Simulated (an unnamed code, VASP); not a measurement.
# One calculation of CaO, two programs

```xyz
2
Lattice="0.0000 2.3975 2.3975 2.3975 0.0000 2.3975 2.3975 2.3975 0.0000" Properties=species:S:1:pos:R:3 pbc="T T T"
Ca    0.0000    0.0000    0.0000
O     2.3975    2.3975    2.3975
```

Alike in both runs: task single point; functional r2SCAN0; k mesh 6 × 6 × 6; no spin polarisation.

|  | VASP | unnamed code |
| --- | --- | --- |
| version | VASP 6.6.1 | unnamed code |
| potentials or method | VASP PAW PBE potentials, release 64 (Ca_sv, O) | plane waves, PAW |
| plane-wave cutoff (eV) | 520 | 500 |
| occupations | gaussian, width 0.01 eV | fixed |
| valence electrons in the cell | 16 | 16 |

VASP gave:

| Property | Result |
| --- | --- |
| gap on the k mesh at the Fermi level (eV) | 6.42 |
| pressure (GPa) | -0.2 |

Problem. Estimate the unnamed code's values.

Solution. gap on the k mesh at the Fermi level (eV): 6.43; pressure (GPa): -1.2.

VASP's potentials were made for PBE, not for r2SCAN0. The unnamed code's warnings: stress exchange threshold loose, stress scf threshold loose.

Time and hardware:

- unnamed code: 27 s of wall time on 1 thread of an Intel Xeon 6975P-C (Granite Rapids), started by `dft run input.yaml --threads 1 --pin off --max-ram 2304MiB --backend cpu --events-out ev --progress --plain --runs-dir out`.

Each run was timed once on a shared host, so it is rough. A run may also have computed things that aren't shown. The unnamed code was a development build.
